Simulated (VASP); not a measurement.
# Mn2SbN3 (R-3m) in VASP: a series of runs

The runs below take Mn2SbN3 through single point, relaxation of cell and atoms, with PBE.

Everything below comes from runs of VASP 6.6.1. Logs are shortened: lines on timing, memory, paths and dates and some standing lists are left out, and cuts for length are marked.

### 1 The cell of the first run

The structure is trigonal, space group R-3m (No. 166). Conventional cell: a = 5.634 Å, b = 5.634 Å, c = 9.312 Å, α = 90.00°, β = 90.00°, γ = 120.00°. Within 2.3 Å of Mn (site symmetry 3m) lie 3 N at 1.70 Å. Within 3.4 Å of Sb (site symmetry -3m) lie 8 Mn at 2.60 to 3.29 Å and 6 N at 2.82 Å. Within 2.3 Å of N (site symmetry 2/m) lie 2 Mn at 1.70 Å.

### 2 Single point, PBE, collinear spin, ferromagnetic start

INCAR

```
SYSTEM = Mn2SbN3
PREC = Accurate ; ENCUT = 520
EDIFF = 1E-6 ; ISMEAR = 0
SIGMA = 0.15 ; LREAL = .FALSE.
LASPH = .TRUE. ; NELM = 150
ALGO = Normal ; ISIF = 2
LWAVE = .FALSE. ; LCHARG = .FALSE.
ISPIN = 2 ; MAGMOM = 4 4 0 0 0 0
LORBIT = 11 ; LMAXMIX = 4
GGA = PE ; NBANDS = 36
```

KPOINTS

```
Automatic mesh
0
G
  3 3 3
  0 0 0
```

POSCAR

```
Mn2SbN3
1.0
    2.8172080557      1.6265158293      3.1038863995
   -2.8172080557      1.6265158293      3.1038863995
    0.0000000000     -3.2530316587      3.1038863995
Mn Sb N
2 1 3
Direct
    0.7788137012      0.7788137012      0.7788137012
    0.2211862988      0.2211862988      0.2211862988
    0.5000000000      0.5000000000      0.5000000000
    0.0000000000      0.0000000000      0.5000000000
    0.5000000000      0.0000000000      0.0000000000
    0.0000000000      0.5000000000      0.0000000000
```

Potentials or basis: VASP PAW PBE potentials, release 64 (Mn_pv, Sb, N).

Started as:

```console
cat potpaw_PBE.64/Mn_pv/POTCAR potpaw_PBE.64/Sb/POTCAR potpaw_PBE.64/N/POTCAR > POTCAR
mpirun -np 1 vasp_std > vasp.out
```

OUTCAR:

```text
SYSTEM = Mn2SbN3
   PREC = Accurate
   ENCUT = 520
   EDIFF = 1E-6
   ISMEAR = 0
   LREAL = .FALSE.
   LASPH = .TRUE.
   NELM = 150
   ISIF = 2
   ISPIN = 2
   LORBIT = 11
   GGA = PE

 ion  position               nearest neighbor table
   1  0.779  0.779  0.779-   5 1.70   6 1.70   4 1.70   3 2.60   3 3.29   3 3.29   3 3.29
   2  0.221  0.221  0.221-   5 1.70   6 1.70   4 1.70   3 2.60   3 3.29   3 3.29   3 3.29
   3  0.500  0.500  0.500-   1 2.60   2 2.60   2 3.29   2 3.29   1 3.29   1 3.29   2 3.29   1 3.29

   4  0.000  0.000  0.500-   1 1.70   2 1.70
   5  0.500  0.000  0.000-   1 1.70   2 1.70
   6  0.000  0.500  0.000-   1 1.70   2 1.70

  LATTYP: Found a trigonal (rhomboedric) cell.
 ALAT       =     4.4962568602
 COS(alpha) =     0.2148265391

  Lattice vectors:

 A1 = (   2.8172080557,   1.6265158293,   3.1038863995)
 A2 = (  -2.8172080557,   1.6265158293,   3.1038863995)
 A3 = (   0.0000000000,  -3.2530316587,   3.1038863995)

Analysis of symmetry for initial positions (statically):
=====================================================================
 Subroutine PRICEL returns:
 Original cell was already a primitive cell.

 Routine SETGRP: Setting up the symmetry group for a
 trigonal (rhombohedral) supercell.

 Subroutine GETGRP returns: Found 12 space group operations
 (whereof 12 operations were pure point group operations)
 out of a pool of 12 trial point group operations.

The static configuration has the point symmetry D_3d.

Analysis of symmetry for dynamics (positions and initial velocities):
=====================================================================
 Subroutine PRICEL returns:
 Original cell was already a primitive cell.

 Routine SETGRP: Setting up the symmetry group for a
 trigonal (rhombohedral) supercell.

 Subroutine GETGRP returns: Found 12 space group operations
 (whereof 12 operations were pure point group operations)
 out of a pool of 12 trial point group operations.

The dynamic configuration has the point symmetry D_3d.

Analysis of structural, dynamic, and magnetic symmetry:
=====================================================================
 Subroutine PRICEL returns:
 Original cell was already a primitive cell.

 Routine SETGRP: Setting up the symmetry group for a
 trigonal (rhombohedral) supercell.

 Subroutine GETGRP returns: Found 12 space group operations
 (whereof 12 operations were pure point group operations)
 out of a pool of 12 trial point group operations.

The overall configuration has the point symmetry D_3d.

 Subroutine INISYM returns: Found 12 space group operations
 (whereof 12 operations are pure point group operations),
 and found     1 'primitive' translations

----------------------------------------------------------------------------------------

                                     Primitive cell

  volume of cell :      85.3364

  direct lattice vectors                    reciprocal lattice vectors
     2.817208056  1.626515829  3.103886399     0.177480679  0.102468518  0.107392247
    -2.817208056  1.626515829  3.103886399    -0.177480679  0.102468518  0.107392247
     0.000000000 -3.253031659  3.103886399     0.000000000 -0.204937036  0.107392247

  length of vectors
     4.496256860  4.496256860  4.496256860     0.231370446  0.231370446  0.231370446

  position of ions in fractional coordinates (direct lattice)
     0.778813701  0.778813701  0.778813701
     0.221186299  0.221186299  0.221186299
     0.500000000  0.500000000  0.500000000
     0.000000000  0.000000000  0.500000000
     0.500000000  0.000000000  0.000000000
     0.000000000  0.500000000  0.000000000

  ion indices of the primitive-cell ions
   primitive index   ion index
                 1           1
                 2           2
                 3           3
                 4           4
                 5           5
                 6           6

----------------------------------------------------------------------------------------

 KPOINTS: Automatic mesh

Automatic generation of k-mesh.
 Grid dimensions read from file:
 generate k-points for:    3    3    3

 Generating k-lattice:

  Cartesian coordinates                     Fractional coordinates (reciprocal lattice)
     0.059160226  0.034156173  0.035797416     0.333333333  0.000000000  0.000000000
    -0.059160226  0.034156173  0.035797416     0.000000000  0.333333333  0.000000000
     0.000000000 -0.068312345  0.035797416     0.000000000  0.000000000  0.333333333

  Length of vectors
     0.077123482  0.077123482  0.077123482

  Shift w.r.t. Gamma in fractional coordinates (k-lattice)
     0.000000000  0.000000000  0.000000000

 Subroutine IBZKPT returns following result:
 ===========================================

 Found      6 irreducible k-points:

 Following reciprocal coordinates:
            Coordinates               Weight
  0.000000  0.000000  0.000000      1.000000
  0.333333  0.000000  0.000000      6.000000
  0.333333  0.333333  0.000000      6.000000
 -0.333333  0.333333  0.000000      6.000000
  0.333333  0.333333  0.333333      2.000000
 -0.333333  0.333333  0.333333      6.000000
   k-points           NKPTS =      6   k-points in BZ     NKDIM =      6   number of bands    NBANDS=     36
   number of dos      NEDOS =    301   number of ions     NIONS =      6
   total plane-waves  NPLWV =  46656
   dimension x,y,z NGX =    36 NGY =   36 NGZ =   36
   dimension x,y,z NGXF=    72 NGYF=   72 NGZF=   72
   ions per type =               2   1   3
   NGX,Y,Z   is equivalent  to a cutoff of  13.31, 13.31, 13.31 a.u.
   NGXF,Y,Z  is equivalent  to a cutoff of  26.62, 26.62, 26.62 a.u.
 SYSTEM =  Mn2SbN3
   PREC   = accura    normal or accurate (medium, high low for compatibility)
   ISTART =      0    job   : 0-new  1-cont  2-samecut
   ICHARG =      2    charge: 1-file 2-atom 10-const
   ISPIN  =      2    spin polarized calculation?
   LNONCOLLINEAR =      F non collinear calculations
   LSORBIT =      F    spin-orbit coupling
   LASPH  =      T    aspherical Exc in radial PAW
   ENCUT  =  520.0 eV  38.22 Ry    6.18 a.u.   8.36  8.36  8.36*2*pi/ulx,y,z
   NELM   =    150;   NELMIN=  2; NELMDL= -5     # of ELM steps
   EDIFF  = 0.1E-05   stopping-criterion for ELM
   LREAL  =      F    real-space projection
   EDIFFG = 0.1E-04   stopping-criterion for IOM
   NSW    =      0    number of steps for IOM
   IBRION =     -1    ionic relax: 0-MD 1-quasi-New 2-CG
   NFREE  =      0    steps in history (QN), initial steepest desc. (CG)
   ISIF   =      2    stress and relaxation
   ISYM   =      2    0-nonsym 1-usesym 2-fastsym
   POTIM  = 0.5000    time-step for ionic-motion
   TEBEG  =    0.0;   TEEND  =   0.0 temperature during run
   PSTRESS=    0.0 pullay stress
   NELECT =      46.0000    total number of electrons
   NUPDOWN=      -1.0000    fix difference up-down
   EMIN   =  10.00;   EMAX   =-10.00  energy-range for DOS
   EFERMI =   0.00;   METHOD = LEGACY
   ISMEAR =     0;   SIGMA  =   0.15  broadening in eV -4-tet -1-fermi 0-gaus
   EFERMI_NEDOS =   21; number of points for ismear=-14 and -15
   IALGO  =     38    algorithm
   IMIX   =      4    mixing-type and parameters
     AMIX     =   0.40;   BMIX     =  1.00
     AMIX_MAG =   1.60;   BMIX_MAG =  1.00
  volume/ion in A,a.u.               =      14.22        95.98
  Fermi-wavevector in a.u.,A,eV,Ry     =   1.332343  2.517763 24.152214  1.775138
  Thomas-Fermi vector in A             =   2.461285
   LORBIT       =     11    0 simple, 1 ext, 2 COOP (PROOUT), +10 PAW based schemes
   GGA     = PE    functional components
   LHFCALC =     F    Hartree Fock is set to
   AEXX    =    0.0000 exact exchange contribution
   IVDW    =     0    specifies the selected vdW correction
   LEPSILON=     F    determine dielectric tensor
   LRPA    =     F    only Hartree local field effects (RPA)
 spin polarized calculation
 Gauss-broadening in eV      SIGMA  =   0.15
  energy-cutoff  :      520.00
  volume of cell :       85.34
 maximum number of plane-waves:      2318
 NGX is ok and might be reduce to    36
   NGX = 17   NGY = 17   NGZ = 17

 number of electron      45.9999994 magnetization       0.0023571

 number of electron      45.9999994 magnetization      -0.0005116

 Free energy of the ion-electron system (eV)
  ---------------------------------------------------
  ext. energy  EPLUGINS =         0.00000000
  ---------------------------------------------------
  free energy    TOTEN  =       -45.72354363 eV

  energy without entropy =      -45.68307533  energy(sigma->0) =      -45.70330948

 E-fermi :   6.0031     XC(G=0): -10.6996

 val. band max:        5.9643042748   @ k =   0.3333   0.3333   0.3333
 cond. band min:       6.0672686227   @ k =   0.3333   0.3333   0.0000
 fundamental gap:      0.1029643478
 Fermi energy:         6.0030744311

 spin component 1

 k-point     1 :       0.0000    0.0000    0.0000
  band No.  band energies     occupation
      1     -42.9150      1.00000
      2     -42.9150      1.00000
      3     -42.9031      1.00000
      4     -42.9031      1.00000
      5     -42.2558      1.00000
      6     -42.2557      1.00000
[... 27 lines left out ...]
     34      12.5542      0.00000
     35      12.5542      0.00000

 k-point     2 :       0.3333    0.0000    0.0000
  band No.  band energies     occupation
      1     -42.9151      1.00000
      2     -42.9130      1.00000
      3     -42.9054      1.00000
      4     -42.9031      1.00000
      5     -42.2561      1.00000
      6     -42.2556      1.00000
[... 27 lines left out ...]
     34      13.6033      0.00000
     35      14.2318      0.00000
[... 112 lines left out ...]
     34      14.0170      0.00000
     35      14.6791      0.00000

 k-point     6 :      -0.3333    0.3333    0.3333
  band No.  band energies     occupation
      1     -42.9154      1.00000
      2     -42.9133      1.00000
      3     -42.9052      1.00000
      4     -42.9031      1.00000
      5     -42.2568      1.00000
      6     -42.2553      1.00000
[... 27 lines left out ...]
     34      14.1149      0.00000
     35      14.1289      0.00000
 Fermi energy:         6.0030744311

 spin component 2

 k-point     1 :       0.0000    0.0000    0.0000
  band No.  band energies     occupation
      1     -42.9153      1.00000
      2     -42.9153      1.00000
      3     -42.9034      1.00000
      4     -42.9034      1.00000
      5     -42.2562      1.00000
      6     -42.2562      1.00000
[... 27 lines left out ...]
     34      12.5541      0.00000
     35      12.5541      0.00000

 k-point     2 :       0.3333    0.0000    0.0000
  band No.  band energies     occupation
      1     -42.9154      1.00000
      2     -42.9133      1.00000
      3     -42.9057      1.00000
      4     -42.9033      1.00000
      5     -42.2566      1.00000
      6     -42.2560      1.00000
[... 27 lines left out ...]
     34      13.6032      0.00000
     35      14.2317      0.00000
[... 112 lines left out ...]
     34      14.0170      0.00000
     35      14.6790      0.00000

 k-point     6 :      -0.3333    0.3333    0.3333
  band No.  band energies     occupation
      1     -42.9157      1.00000
      2     -42.9135      1.00000
      3     -42.9055      1.00000
      4     -42.9033      1.00000
      5     -42.2572      1.00000
      6     -42.2557      1.00000
[... 27 lines left out ...]
     34      14.1149      0.00000
     35      14.1289      0.00000
 [bands above 35 left out]

------------------------ aborting loop because EDIFF is reached ----------------------------------------

  FORCE on cell =-STRESS in cart. coord.  units (eV):
  Direction    XX          YY          ZZ          XY          YZ          ZX
  --------------------------------------------------------------------------------------
  -------------------------------------------------------------------------------------
  Total        0.3217820      0.3217820     -0.2070456      0.0000000      0.0000000      0.0000000
  in kB        6.0414056      6.0414056     -3.8872476      0.0000000      0.0000000      0.0000000
  external PRESSURE =       2.7318546 kB  Pullay stress =       0.0000000 kB

 VOLUME and BASIS-vectors are now :
 -----------------------------------------------------------------------------
  energy-cutoff  :      520.00
  volume of cell :       85.34
      direct lattice vectors                 reciprocal lattice vectors
     2.817208056  1.626515829  3.103886399     0.177480679  0.102468518  0.107392247
    -2.817208056  1.626515829  3.103886399    -0.177480679  0.102468518  0.107392247
     0.000000000 -3.253031659  3.103886399     0.000000000 -0.204937036  0.107392247

 POSITION                                       TOTAL-FORCE (eV/Angst)
 -----------------------------------------------------------------------------------
      0.00000     -0.00000      7.25205         0.000000      0.000000     -0.050365
      0.00000     -0.00000      2.05961         0.000000     -0.000000      0.050365
      0.00000     -0.00000      4.65583        -0.000000     -0.000000     -0.000000
      0.00000     -1.62652      1.55194         0.000000     -0.000000     -0.000000
      1.40860      0.81326      1.55194         0.000000     -0.000000     -0.000000
     -1.40860      0.81326      1.55194         0.000000     -0.000000     -0.000000
 -----------------------------------------------------------------------------------
    total drift:                               -0.000000     -0.000000      0.000000

  FREE ENERGIE OF THE ION-ELECTRON SYSTEM (eV)
  ---------------------------------------------------
  free  energy   TOTEN  =       -45.7235436280 eV

  energy  without entropy=      -45.6830753298  energy(sigma->0) =      -45.70330948

 total charge

# of ion       s       p       d       tot
------------------------------------------
    1        0.461   6.535   5.389  12.386
    2        0.461   6.535   5.389  12.386
    3        1.246   0.969   0.050   2.265
    4        1.303   2.372   0.000   3.676
    5        1.303   2.372   0.000   3.676
    6        1.303   2.372   0.000   3.676
--------------------------------------------------
tot          6.077  21.157  10.829  38.063

 magnetization (x)

# of ion       s       p       d       tot
------------------------------------------
    1       -0.000  -0.000  -0.000  -0.000
    2       -0.000  -0.000  -0.000  -0.000
    3       -0.000   0.000  -0.000   0.000
    4        0.000   0.000   0.000   0.000
    5        0.000   0.000   0.000   0.000
    6        0.000   0.000   0.000   0.000
--------------------------------------------------
tot         -0.000   0.000  -0.000  -0.000
```

Run time: 66 s. Hardware: 1 thread of Intel Xeon Platinum 8375C at 2.90GHz (Ice Lake), shared host; peak memory 0.25 GiB.

What came out:

```yaml
Free_energy: -45.7235 eV
Pressure: 0.3 GPa
Largest_force: 0.050 eV/Å
Band_gap_on_the_k_mesh: zero (filled and empty bands overlap)
Net_moment: 0.00 μB per cell
Valence_electrons_inside_the_program's_atomic_spheres: Mn 12.39; Sb 2.27; N 3.68
```

Forces on the atoms (eV/Å):
```
Mn   0.000  0.000 -0.050
Mn   0.000  0.000  0.050
Sb   0.000  0.000  0.000
N    0.000  0.000  0.000
N    0.000  0.000  0.000
N    0.000  0.000  0.000
```

Stress tensor (GPa, compression positive):
```
 0.60  0.00  0.00
 0.00  0.60  0.00
 0.00  0.00 -0.39
```

Caveat: the k points lie up to 0.48 Å⁻¹ apart; the starting moments collapsed, and a magnetic state may lie lower; spin-orbit coupling is left out, which moves the levels of the heavy elements. With open d or f shells a metallic result of PBE can be an artefact of self-interaction; +U or a hybrid may open a gap.

### 3 Single point, PBE

INCAR

```
SYSTEM = Mn2SbN3
PREC = Accurate ; ENCUT = 520
EDIFF = 1E-6 ; ISMEAR = 0
SIGMA = 0.1 ; LREAL = .FALSE.
LASPH = .TRUE. ; NELM = 60
ALGO = Normal ; ISIF = 2
LWAVE = .FALSE. ; LCHARG = .FALSE.
GGA = PE ; NBANDS = 32
```

KPOINTS

```
Automatic mesh
0
G
  6 6 6
  0 0 0
```

POSCAR

```
Mn2SbN3
1.0
    2.8267862883      1.6320458245      3.0806628632
   -2.8267862883      1.6320458245      3.0806628632
    0.0000000000     -3.2640916490      3.0806628631
Mn Sb N
2 1 3
Direct
    0.7791234620      0.7791234620      0.7791234620
    0.2208765380      0.2208765380      0.2208765380
    0.5000000000      0.5000000000      0.5000000000
    0.0000000000      0.0000000000      0.5000000000
    0.5000000000      0.0000000000      0.0000000000
    0.0000000000      0.5000000000      0.0000000000
```

Potentials or basis: VASP PAW PBE potentials, release 64 (Mn_pv, Sb, N).

Started as:

```console
cat potpaw_PBE.64/Mn_pv/POTCAR potpaw_PBE.64/Sb/POTCAR potpaw_PBE.64/N/POTCAR > POTCAR
mpirun -np 1 vasp_std > vasp.out
```

Run time: 99 s. Hardware: 1 thread of Intel Xeon Platinum 8375C at 2.90GHz (Ice Lake), shared host; peak memory 0.25 GiB.

The run converged. Its results:

```yaml
Free_energy: -45.6161 eV
Pressure: 0.0 GPa
Largest_force: 0.063 eV/Å
Band_gap_on_the_k_mesh: zero (band 23 reaches 6.18 eV, above the bottom of band 24 at 4.96 eV)
```

Forces in eV/Å, atoms in the order of the input:
```
Mn   0.000  0.000 -0.063
Mn   0.000  0.000  0.063
Sb   0.000  0.000  0.000
N    0.000  0.000  0.000
N    0.000  0.000  0.000
N    0.000  0.000  0.000
```

Stress tensor (GPa, compression positive):
```
 0.13  0.00  0.00
 0.00  0.13  0.00
 0.00  0.00 -0.23
```

Levels at points of the mesh, in eV from the Fermi level:
```tsv
k point	band 21	band 22	band 23	band 24	band 25	band 26
(0.00, 0.00, 0.00)	-1.24	-1.24	-0.98	-0.98	-0.68	1.74
(0.50, 0.00, 0.00)	-0.49	-0.42	-0.25	-0.16	0.91	1.17
(0.50, 0.50, 0.00)	-1.46	-0.69	-0.01	0.32	1.19	1.50
(0.50, 0.50, 0.50)	-1.17	-1.17	-0.36	-0.16	-0.16	1.48
```

Caveat: spin-orbit coupling is left out, which moves the levels of the heavy elements; the run has no spin polarisation. Spin polarisation is off, so any magnetic state and its effect on volume and gap are missing.

[end of part 1 of 2]
